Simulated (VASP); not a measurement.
# SrSmBr4 (P4/mmm) in VASP: a series of runs

Runs on SrSmBr4. Level: PBE. Tasks: single point, relaxation of cell and atoms.

Program: VASP 6.6.1. These are calculated values, not measurements. Logs are shortened: lines on timing, memory, paths and dates and some standing lists are left out, and cuts for length are marked.

## Step 1: The cell of the first run

It takes space group P4/mmm (No. 123, tetragonal). Conventional cell: a = 3.718 Å, b = 3.718 Å, c = 14.759 Å, α = 90.00°, β = 90.00°, γ = 90.00°. Within 4.2 Å of Sr (site symmetry 4/mmm) lie 8 Br at 3.16 Å and 4 Sr at 3.72 Å. Within 4.1 Å of Sm (site symmetry 4/mmm) lie 8 Br at 3.13 Å and 4 Sm at 3.72 Å. Br (site symmetry 4mm) has 4 Sr at 3.16 Å and 5 Br at 3.52 to 3.72 Å within 4.2 Å. Br (site symmetry 4mm) has 4 Sm at 3.13 Å and 5 Br at 3.39 to 3.72 Å within 4.1 Å.

## Step 2: Single point, PBE

INCAR

```
SYSTEM = SrSmBr4
ALGO     = Normal         ! electronic algorithm
EDIFF    = 1E-6           ! SCF threshold, eV
ENCUT    = 500            ! plane-wave cutoff, eV
GGA      = PE             ! functional
GGA_COMPAT= .False.      
ISIF     = 2              ! what is computed and relaxed
ISMEAR   = 0              ! smearing method
LASPH    = .True.         ! aspherical terms in the spheres
LCHARG   = .False.        ! write CHGCAR
LMAXMIX  = 6              ! l up to which the mixer works
LREAL    = .False.        ! projectors in reciprocal space
LWAVE    = .False.        ! write WAVECAR
NBANDS   = 34             ! bands
NELM     = 200            ! most SCF steps
PREC     = Accurate       ! precision mode
SIGMA    = 0.1            ! smearing width, eV
```

KPOINTS

```
k-points
0
Gamma
  10 10 4
  0 0 0
```

POSCAR

```
SrSmBr4
1.0
    3.7182403346      0.0000000000      0.0000000000
    0.0000000000      3.7182403346      0.0000000000
    0.0000000000      0.0000000000     14.7590903286
Sr Sm Br
1 1 4
Direct
    0.5000000000      0.5000000000      0.5000000000
    0.0000000000      0.0000000000      0.0000000000
    0.0000000000      0.0000000000      0.6193641554
    0.5000000000      0.5000000000      0.1149441385
    0.5000000000      0.5000000000      0.8850558615
    0.0000000000      0.0000000000      0.3806358446
```

Potentials or basis: VASP PAW PBE potentials, release 64 (Sr_sv, Sm_3, Br), 4f in core.

Launch:

```
cat potpaw_PBE.64/Sr_sv/POTCAR potpaw_PBE.64/Sm_3/POTCAR potpaw_PBE.64/Br/POTCAR > POTCAR
mpirun -np 1 vasp_std > vasp.out
```

OUTCAR:

```text
SYSTEM = SrSmBr4
   EDIFF = 1E-6
   ENCUT = 500
   GGA = PE
   ISIF = 2
   ISMEAR = 0
   LASPH = .True.
   LREAL = .False.
   NELM = 200
   PREC = Accurate

 ion  position               nearest neighbor table
   1  0.500  0.500  0.500-   3 3.16   6 3.16   3 3.16   6 3.16   3 3.16   6 3.16   3 3.16   6 3.16

   2  0.000  0.000  0.000-   4 3.13   5 3.13   4 3.13   5 3.13   4 3.13   5 3.13   4 3.13   5 3.13

   3  0.000  0.000  0.619-   1 3.16   1 3.16   1 3.16   1 3.16
   4  0.500  0.500  0.115-   2 3.13   2 3.13   2 3.13   2 3.13
   5  0.500  0.500  0.885-   2 3.13   2 3.13   2 3.13   2 3.13
   6  0.000  0.000  0.381-   1 3.16   1 3.16   1 3.16   1 3.16

  LATTYP: Found a simple tetragonal cell.
 ALAT       =     3.7182403346
 C/A-ratio  =     3.9693750270

  Lattice vectors:

 A1 = (   3.7182403346,   0.0000000000,   0.0000000000)
 A2 = (   0.0000000000,   3.7182403346,   0.0000000000)
 A3 = (   0.0000000000,   0.0000000000,  14.7590903286)

Analysis of symmetry for initial positions (statically):
=====================================================================
 Subroutine PRICEL returns:
 Original cell was already a primitive cell.

 Routine SETGRP: Setting up the symmetry group for a
 simple tetragonal supercell.

 Subroutine GETGRP returns: Found 16 space group operations
 (whereof 16 operations were pure point group operations)
 out of a pool of 16 trial point group operations.

The static configuration has the point symmetry D_4h.

Analysis of symmetry for dynamics (positions and initial velocities):
=====================================================================
 Subroutine PRICEL returns:
 Original cell was already a primitive cell.

 Routine SETGRP: Setting up the symmetry group for a
 simple tetragonal supercell.

 Subroutine GETGRP returns: Found 16 space group operations
 (whereof 16 operations were pure point group operations)
 out of a pool of 16 trial point group operations.

The dynamic configuration has the point symmetry D_4h.

 Subroutine INISYM returns: Found 16 space group operations
 (whereof 16 operations are pure point group operations),
 and found     1 'primitive' translations

----------------------------------------------------------------------------------------

                                     Primitive cell

  volume of cell :     204.0490

  direct lattice vectors                    reciprocal lattice vectors
     3.718240335  0.000000000  0.000000000     0.268944423  0.000000000  0.000000000
     0.000000000  3.718240335  0.000000000     0.000000000  0.268944423  0.000000000
     0.000000000  0.000000000 14.759090329     0.000000000  0.000000000  0.067754853

  length of vectors
     3.718240335  3.718240335 14.759090329     0.268944423  0.268944423  0.067754853

  position of ions in fractional coordinates (direct lattice)
     0.500000000  0.500000000  0.500000000
     0.000000000  0.000000000  0.000000000
     0.000000000  0.000000000  0.619364155
     0.500000000  0.500000000  0.114944139
     0.500000000  0.500000000  0.885055861
     0.000000000  0.000000000  0.380635845

  ion indices of the primitive-cell ions
   primitive index   ion index
                 1           1
                 2           2
                 3           3
                 4           4
                 5           5
                 6           6

----------------------------------------------------------------------------------------

 KPOINTS: k-points

Automatic generation of k-mesh.
 Grid dimensions read from file:
 generate k-points for:   10   10    4

 Generating k-lattice:

  Cartesian coordinates                     Fractional coordinates (reciprocal lattice)
     0.026894442  0.000000000  0.000000000     0.100000000  0.000000000  0.000000000
     0.000000000  0.026894442  0.000000000     0.000000000  0.100000000  0.000000000
     0.000000000  0.000000000  0.016938713     0.000000000  0.000000000  0.250000000

  Length of vectors
     0.026894442  0.026894442  0.016938713

  Shift w.r.t. Gamma in fractional coordinates (k-lattice)
     0.000000000  0.000000000  0.000000000

 Subroutine IBZKPT returns following result:
 ===========================================

 Found     63 irreducible k-points:

 Following reciprocal coordinates:
            Coordinates               Weight
  0.000000  0.000000  0.000000      1.000000
  0.100000  0.000000  0.000000      4.000000
  0.200000  0.000000  0.000000      4.000000
  0.300000  0.000000  0.000000      4.000000
  0.400000  0.000000  0.000000      4.000000
  0.500000  0.000000  0.000000      2.000000
[... 16 lines left out ...]
  0.100000  0.000000  0.250000      8.000000
  0.200000  0.000000  0.250000      8.000000
 [... further k-points ...]
   k-points           NKPTS =     63   k-points in BZ     NKDIM =     63   number of bands    NBANDS=     34
   number of dos      NEDOS =    301   number of ions     NIONS =      6
   total plane-waves  NPLWV =  84672
   dimension x,y,z NGX =    28 NGY =   28 NGZ =  108
   dimension x,y,z NGXF=    56 NGYF=   56 NGZF=  216
   ions per type =               1   1   4
   NGX,Y,Z   is equivalent  to a cutoff of  12.52, 12.52, 12.17 a.u.
   NGXF,Y,Z  is equivalent  to a cutoff of  25.04, 25.04, 24.33 a.u.
 SYSTEM =  SrSmBr4
   PREC   = accura    normal or accurate (medium, high low for compatibility)
   ISTART =      0    job   : 0-new  1-cont  2-samecut
   ICHARG =      2    charge: 1-file 2-atom 10-const
   ISPIN  =      1    spin polarized calculation?
   LNONCOLLINEAR =      F non collinear calculations
   LSORBIT =      F    spin-orbit coupling
   LASPH  =      T    aspherical Exc in radial PAW
   ENCUT  =  500.0 eV  36.75 Ry    6.06 a.u.   6.78  6.78 26.91*2*pi/ulx,y,z
   NELM   =    200;   NELMIN=  2; NELMDL= -5     # of ELM steps
   EDIFF  = 0.1E-05   stopping-criterion for ELM
   LREAL  =      F    real-space projection
   EDIFFG = 0.1E-04   stopping-criterion for IOM
   NSW    =      0    number of steps for IOM
   IBRION =     -1    ionic relax: 0-MD 1-quasi-New 2-CG
   NFREE  =      0    steps in history (QN), initial steepest desc. (CG)
   ISIF   =      2    stress and relaxation
   ISYM   =      2    0-nonsym 1-usesym 2-fastsym
   POTIM  = 0.5000    time-step for ionic-motion
   TEBEG  =    0.0;   TEEND  =   0.0 temperature during run
   PSTRESS=    0.0 pullay stress
   NELECT =      49.0000    total number of electrons
   NUPDOWN=      -1.0000    fix difference up-down
   EMIN   =  10.00;   EMAX   =-10.00  energy-range for DOS
   EFERMI =   0.00;   METHOD = LEGACY
   ISMEAR =     0;   SIGMA  =   0.10  broadening in eV -4-tet -1-fermi 0-gaus
   EFERMI_NEDOS =   21; number of points for ismear=-14 and -15
   IALGO  =     38    algorithm
   IMIX   =      4    mixing-type and parameters
     AMIX     =   0.40;   BMIX     =  1.00
     AMIX_MAG =   1.60;   BMIX_MAG =  1.00
  volume/ion in A,a.u.               =      34.01       229.50
  Fermi-wavevector in a.u.,A,eV,Ry     =   1.017565  1.922918 14.087987  1.035438
  Thomas-Fermi vector in A             =   2.150973
   LORBIT       =      0    0 simple, 1 ext, 2 COOP (PROOUT), +10 PAW based schemes
   GGA     = PE    functional components
   LHFCALC =     F    Hartree Fock is set to
   AEXX    =    0.0000 exact exchange contribution
   IVDW    =     0    specifies the selected vdW correction
   LEPSILON=     F    determine dielectric tensor
   LRPA    =     F    only Hartree local field effects (RPA)
 non-spin polarized calculation
 Gauss-broadening in eV      SIGMA  =   0.10
  energy-cutoff  :      500.00
  volume of cell :      204.05
 maximum number of plane-waves:      5228
 NGX is ok and might be reduce to    28
   NGX = 13   NGY = 13   NGZ = 53

 number of electron      48.9999993 magnetization

 Free energy of the ion-electron system (eV)
  ---------------------------------------------------
  ext. energy  EPLUGINS =         0.00000000
  ---------------------------------------------------
  free energy    TOTEN  =       -23.60466191 eV

  energy without entropy =      -23.60081997  energy(sigma->0) =      -23.60274094

 E-fermi :   2.9098     XC(G=0):  -8.0765

 val. band max:        2.8421798099   @ k =   0.3000   0.1000   0.5000
 cond. band min:       2.9200110077   @ k =   0.0000   0.0000   0.5000
 fundamental gap:      0.0778311978
 Fermi energy:         2.9098423308

 k-point     1 :       0.0000    0.0000    0.0000
  band No.  band energies     occupation
      1     -39.4557      2.00000
      2     -34.0435      2.00000
      3     -19.0749      2.00000
      4     -18.6007      2.00000
      5     -18.6007      2.00000
      6     -16.2040      2.00000
[... 26 lines left out ...]
     33       6.3539      0.00000
     34       6.3539      0.00000

 k-point     2 :       0.1000    0.0000    0.0000
  band No.  band energies     occupation
      1     -39.4535      2.00000
      2     -34.0406      2.00000
      3     -19.0650      2.00000
      4     -18.6504      2.00000
      5     -18.5965      2.00000
      6     -16.1856      2.00000
[... 26 lines left out ...]
     33       6.2061      0.00000
     34       6.4141      0.00000

 k-point     3 :       0.2000    0.0000    0.0000
  band No.  band energies     occupation
      1     -39.4477      2.00000
      2     -34.0329      2.00000
      3     -19.0387      2.00000
      4     -18.7765      2.00000
      5     -18.5856      2.00000
      6     -16.1409      2.00000
[... 26 lines left out ...]
     33       5.8940      0.00000
     34       6.0308      0.00000
[... 704 lines left out ...]
 k-point    23 :       0.1000    0.0000    0.2500
  band No.  band energies     occupation
      1     -39.4535      2.00000
      2     -34.0406      2.00000
      3     -19.0650      2.00000
      4     -18.6504      2.00000
      5     -18.5965      2.00000
      6     -16.1856      2.00000
[... 26 lines left out ...]
     33       6.2061      0.00000
     34       6.4458      0.00000

 k-point    24 :       0.2000    0.0000    0.2500
  band No.  band energies     occupation
      1     -39.4477      2.00000
      2     -34.0329      2.00000
      3     -19.0387      2.00000
      4     -18.7765      2.00000
      5     -18.5856      2.00000
      6     -16.1409      2.00000
[... 26 lines left out ...]
     33       5.8694      0.00000
     34       6.0586      0.00000

 [... further k-points ...]

------------------------ aborting loop because EDIFF is reached ----------------------------------------

  FORCE on cell =-STRESS in cart. coord.  units (eV):
  Direction    XX          YY          ZZ          XY          YZ          ZX
  --------------------------------------------------------------------------------------
  -------------------------------------------------------------------------------------
  Total        0.1276880      0.1276880      0.0946180      0.0000000      0.0000000      0.0000000
  in kB        1.0025966      1.0025966      0.7429334      0.0000000      0.0000000      0.0000000
  external PRESSURE =       0.9160422 kB  Pullay stress =       0.0000000 kB

 VOLUME and BASIS-vectors are now :
 -----------------------------------------------------------------------------
  energy-cutoff  :      500.00
  volume of cell :      204.05
      direct lattice vectors                 reciprocal lattice vectors
     3.718240335  0.000000000  0.000000000     0.268944423  0.000000000  0.000000000
     0.000000000  3.718240335  0.000000000     0.000000000  0.268944423  0.000000000
     0.000000000  0.000000000 14.759090329     0.000000000  0.000000000  0.067754853

 POSITION                                       TOTAL-FORCE (eV/Angst)
 -----------------------------------------------------------------------------------
      1.85912      1.85912      7.37955         0.000000      0.000000      0.000000
      0.00000      0.00000      0.00000         0.000000      0.000000      0.000000
      0.00000      0.00000      9.14125         0.000000      0.000000      0.019951
      1.85912      1.85912      1.69647         0.000000      0.000000      0.006517
      1.85912      1.85912     13.06262         0.000000     -0.000000     -0.006517
      0.00000      0.00000      5.61784        -0.000000      0.000000     -0.019951
 -----------------------------------------------------------------------------------
    total drift:                                0.000000      0.000000      0.000000

  FREE ENERGIE OF THE ION-ELECTRON SYSTEM (eV)
  ---------------------------------------------------
  free  energy   TOTEN  =       -23.6046619085 eV

  energy  without entropy=      -23.6008199679  energy(sigma->0) =      -23.60274094
```

It took 7.2 min on 1 thread of Intel Xeon Platinum 8488C (Sapphire Rapids), shared host; peak memory 0.55 GiB.

Results:

| Item | Value |
| --- | --- |
| Free energy | -23.6047 eV |
| Pressure | 0.1 GPa |
| Largest force | 0.020 eV/Å |
| Band gap on the k mesh | zero (an odd number of electrons rules out a gap without spin polarisation) |

Forces in eV/Å, atoms in the order of the input:
```
Sr   0.000  0.000  0.000
Sm   0.000  0.000  0.000
Br   0.000  0.000  0.020
Br   0.000  0.000  0.007
Br   0.000  0.000 -0.007
Br   0.000  0.000 -0.020
```

Levels at points of the mesh, in eV from the Fermi level:
| k point | band 23 | band 24 | band 25 | band 26 | band 27 | band 28 |
| --- | --- | --- | --- | --- | --- | --- |
| (0.00, 0.00, 0.00) | -3.47 | -3.47 | -1.33 | 0.01 | 0.77 | 1.28 |
| (0.50, 0.00, 0.00) | -3.35 | -3.13 | -0.43 | 0.73 | 1.44 | 1.88 |
| (0.50, 0.50, 0.00) | -3.26 | -3.24 | 0.76 | 1.86 | 2.90 | 2.90 |
| (0.00, 0.00, 0.50) | -3.48 | -3.48 | -1.33 | 0.01 | 0.77 | 1.59 |
| (0.50, 0.00, 0.50) | -3.35 | -3.13 | -0.42 | 0.73 | 1.45 | 1.88 |
| (0.50, 0.50, 0.50) | -3.27 | -3.24 | 0.77 | 1.89 | 2.91 | 2.91 |

Caveat: spin-orbit coupling is left out, which moves the levels of the heavy elements; the 4f electrons are frozen in the core, so they carry no moment and show no levels; an odd number of electrons without spin polarisation forces a metal; a magnetic or distorted state may lie lower; the run has no spin polarisation. Spin polarisation is off, so any magnetic state and its effect on volume and gap are missing.

## Step 3: Relaxation of cell and atoms, PBE

This run uses another cell than the first one, of 32.16 Å³/atom.

INCAR

```
ALGO = Normal ; EDIFF = 1E-7
EDIFFG = -0.01 ; ENCUT = 500
GGA = PE ; GGA_COMPAT = F
IBRION = 2 ; ISIF = 3
ISMEAR = 0 ; LASPH = T
LCHARG = F ; LMAXMIX = 6
LREAL = F ; LWAVE = F
NELM = 200 ; NELMIN = 4
NSW = 100 ; PREC = Accurate
SIGMA = 0.1
```

KPOINTS

```
k-points
0
Gamma
  10 10 4
```

POSCAR

```
SrSmBr4
1.0
    3.7235923737      0.0000000000      0.0000000000
    0.0000000000      3.7235923737      0.0000000000
    0.0000000000      0.0000000000     13.9161336064
Sr Sm Br
1 1 4
Direct
    0.5000000000      0.5000000000      0.5000000000
    0.0000000000      0.0000000000      0.0000000000
    0.0000000000      0.0000000000      0.6259263044
    0.5000000000      0.5000000000      0.1212333927
    0.5000000000      0.5000000000      0.8787666073
    0.0000000000      0.0000000000      0.3740736956
```

Potentials or basis: VASP PAW PBE potentials, release 64 (Sr_sv, Sm_3, Br), 4f in core.

Launch:

```
cat potpaw_PBE.64/Sr_sv/POTCAR potpaw_PBE.64/Sm_3/POTCAR potpaw_PBE.64/Br/POTCAR > POTCAR
mpirun -np 1 vasp_std > vasp.out
```

Run time: 57 min. Hardware: 1 thread of Intel Xeon Platinum 8488C (Sapphire Rapids), shared host; peak memory 0.55 GiB.

Results (log left out):

- Free energy: -23.6036 eV
- Relaxed volume: 33.80 Å³/atom
- Relaxed cell: a = 3.720 Å, b = 3.720 Å, c = 14.651 Å, α = 90.00°, β = 90.00°, γ = 90.00°
- Space group after relaxing (to 0.1 Å): P4/mmm (No. 123)
- Energy gained by relaxing: 1.2 meV/atom
- Ionic steps: 15
- Pressure after relaxing: 0.0 GPa
- Largest force after relaxing: 0.005 eV/Å
- Band gap on the k mesh: zero (an odd number of electrons rules out a gap without spin polarisation)

Forces on the atoms (eV/Å):
```
Sr   0.000  0.000  0.000
Sm   0.000  0.000  0.000
Br   0.000  0.000 -0.005
Br   0.000  0.000  0.000
Br   0.000  0.000  0.000
Br   0.000  0.000  0.005
```

The path:
```tsv
step	energy change (eV)	largest force (eV/Å)	pressure (GPa)	volume (Å³)
1	0.0000	0.0423	0.22	192.95
2	-0.0016	0.0263	-0.02	194.19
3	-0.0016	0.0303	-0.04	194.27
4	-0.0019	0.0328	0.00	194.23
5	-0.0022	0.0373	0.06	194.15
6	-0.0025	0.0344	0.06	194.36
7	-0.0032	0.0349	0.05	195.01
8	-0.0045	0.0372	0.04	196.30
9	-0.0060	0.0418	0.02	198.88
10	-0.0053	0.1047	0.02	204.05
11	-0.0063	0.0607	0.03	200.86
12	-0.0070	0.0394	-0.03	201.91
13	-0.0072	0.0372	-0.08	202.88
14	-0.0074	0.0071	0.05	202.74
15	-0.0074	0.0051	0.02	202.78
```

Final structure:
```
Sr Sm Br
1.0
     3.72030    0.00000    0.00000
     0.00000    3.72030    0.00000
     0.00000    0.00000   14.65103
Sr Sm Br
1 1 4
Direct
  0.50000 0.50000 0.50000
  0.00000 0.00000 0.00000
  0.00000 0.00000 0.62049
  0.50000 0.50000 0.11581
  0.50000 0.50000 0.88419
  0.00000 0.00000 0.37951
```

Levels at points of the mesh, in eV from the Fermi level:
| k point | band 21 | band 22 | band 23 | band 24 | band 25 | band 26 | band 27 | band 28 | band 29 |
| --- | --- | --- | --- | --- | --- | --- | --- | --- | --- |
| (0.00, 0.00, 0.00) | -3.58 | -3.48 | -3.48 | -3.46 | -1.33 | 0.01 | 0.76 | 1.27 | 1.95 |
| (0.50, 0.00, 0.00) | -3.70 | -3.66 | -3.35 | -3.13 | -0.43 | 0.72 | 1.43 | 1.88 | 2.59 |
| (0.50, 0.50, 0.00) | -5.06 | -5.06 | -3.27 | -3.25 | 0.76 | 1.85 | 2.89 | 2.89 | 3.07 |
| (0.00, 0.00, 0.50) | -3.58 | -3.58 | -3.48 | -3.48 | -1.33 | 0.01 | 0.77 | 1.59 | 1.74 |
| (0.50, 0.00, 0.50) | -3.71 | -3.66 | -3.35 | -3.13 | -0.42 | 0.72 | 1.45 | 1.88 | 2.59 |
| (0.50, 0.50, 0.50) | -5.07 | -5.07 | -3.27 | -3.25 | 0.77 | 1.88 | 2.90 | 2.90 | 2.98 |

Caveat: spin-orbit coupling is left out, which moves the levels of the heavy elements; the 4f electrons are frozen in the core, so they carry no moment and show no levels; an odd number of electrons without spin polarisation forces a metal; a magnetic or distorted state may lie lower; the run has no spin polarisation. Spin polarisation is off, so any magnetic state and its effect on volume and gap are missing.

The gap in the log of VASP goes by the Fermi energy; the results here count the filled bands.